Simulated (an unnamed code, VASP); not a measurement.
**Ni3Ge in VASP and in the unnamed code**

```
Ge Ni
1.0
     3.57679    0.00000    0.00000
     0.00000    3.57679    0.00000
     0.00000    0.00000    3.57679
Ge Ni
1 3
Cartesian
  0.0000 0.0000 0.0000
  1.7884 1.7884 0.0000
  0.0000 1.7884 1.7884
  1.7884 0.0000 1.7884
```

Alike in both runs: task single point; functional PBEsol; k mesh 8 × 8 × 8; occupations fermi-dirac, width 0.05 eV; collinear spin.

|  | VASP | unnamed code |
| --- | --- | --- |
| version | VASP 6.6.1 | unnamed code |
| potentials or method | VASP PAW PBE potentials, release 64 (Ge_d, Ni) | unnamed-code PAW |
| plane-wave cutoff (eV) | 520 | 420 |
| valence electrons in the cell | 44 | 68 |

|  | VASP | unnamed code | unnamed code less VASP |
| --- | --- | --- | --- |
| gap on the k mesh at the Fermi level (eV) | none | none | - |
| pressure (GPa) | -8.2 | -8.6 | -0.35 |
| net moment per atom (μB) | 0.00 | 0.00 | 0.000 |

VASP's potentials were made for PBE, not for PBEsol. A gap of «none» marks a metal or a gap that the smearing closes. VASP's potentials hold 44 valence electrons a cell and the unnamed code's 68, so a difference there can come from the potentials and not from the codes.

How long it took:

- unnamed code: 8.1 s of wall time on 1 thread of an Intel Xeon at 2.3 GHz, started by `dft run input.yaml --threads 1 --pin off --max-ram 3584MiB --backend cpu --events-out ev --progress --plain --runs-dir out`.

Each time is that of a single run on a host shared with other jobs, which can slow it. A run may also have computed things that aren't shown. The unnamed code was a development build. These times show the scale of the cost.
